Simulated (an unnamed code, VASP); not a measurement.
Ta: VASP beside the unnamed code

```xyz
1
Lattice="-1.6277 1.6277 1.6277 1.6277 -1.6277 1.6277 1.6277 1.6277 -1.6277" Properties=species:S:1:pos:R:3 pbc="T T T"
Ta    0.0000    0.0000    0.0000
```

Alike in both runs: task single point; functional LDA; k mesh 14 × 14 × 14; occupations fermi-dirac, width 0.1 eV; no spin polarisation.

|  | VASP | unnamed code |
| --- | --- | --- |
| version | VASP 6.6.1 | unnamed code |
| potentials or method | VASP PAW LDA potentials, release 64 (Ta_pv), cutoff 520 eV | plane waves (500 eV) with PAW, scalar-relativistic |
| valence electrons in the cell | 11 | 13 |

```tsv
	VASP	unnamed code	unnamed code less VASP
pressure (GPa)	0.9	0.0	-0.90
```

LDA's correlation is that of Perdew and Zunger in VASP and of Perdew and Wang (1992) in the unnamed code. VASP's potentials hold 11 valence electrons a cell and the unnamed code's 13, so a difference there can come from the potentials and not from the codes.

Neither program's run includes spin-orbit coupling.

Time and hardware:

- unnamed code: 1 s of wall time on 2 threads of an Arm Neoverse V1, started by `dft run input.yaml --threads 2 --pin off --max-ram 5120MiB --backend cpu --events-out ev --progress --plain --runs-dir out`.

Each time is that of a single run on a host shared with other jobs, which can slow it. A run may also have computed things that aren't shown. The unnamed code was a development build. These times show the scale of the cost.
